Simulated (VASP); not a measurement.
Input of a VASP 6.6.1 run:

Contents of INCAR:

```
  PREC = Accurate
  ENCUT = 520
  EDIFF = 1E-6
  ISMEAR = -1
  SIGMA = 0.08
  LREAL = F
  LASPH = T
  NELM = 80
  ALGO = Normal
  ISIF = 2
  LWAVE = F
  LCHARG = F
  LDIPOL = T
  IDIPOL = 3
  DIPOL = 0.5 0.5 0.500
  GGA = PE
  NBANDS = 43
  EFIELD = -0.5
```

Contents of KPOINTS:

```
regular mesh
0
Gamma
  12 12 1
```

The input POSCAR:

```
Pb
1.0
    3.5630884189      0.0000000000      0.0000000000
   -1.7815442094      3.0857250867      0.0000000000
    0.0000000000      0.0000000000     27.6370000000
Pb
5
Direct
    0.8333333333      0.1666666667      0.2958165965
    0.1666666667      0.8333333333      0.3943969012
    0.5000000000      0.5000000000      0.5000000014
    0.8333333333      0.1666666667      0.6056030995
    0.1666666667      0.8333333333      0.7041834014
```

Potentials or basis: VASP PAW PBE potentials, release 64 (Pb_d).

Run with:

```sh
$ cat potpaw_PBE.64/Pb_d/POTCAR > POTCAR
$ mpirun -np 1 vasp_std > vasp.out
```

Q: What does it give for the largest force?

A: 0.018 eV/Å.

Q: What does it give for the band gap on the k mesh?

A: Zero (bands 35 and 36 overlap by 3.93 eV).

Forces in eV/Å, atoms in the order of the input:
```
Pb   0.000  0.000  0.002
Pb   0.000  0.000 -0.018
Pb   0.000  0.000  0.006
Pb   0.000  0.000 -0.008
Pb   0.000  0.000  0.017
```

Caveat: spin-orbit coupling is left out, which moves the levels of the heavy elements.

Run time: the PBE single point behind this (5 atoms in its input) needed 13 min on one MPI rank of AMD EPYC 7R13 (Zen 3). The host was shared with other jobs.
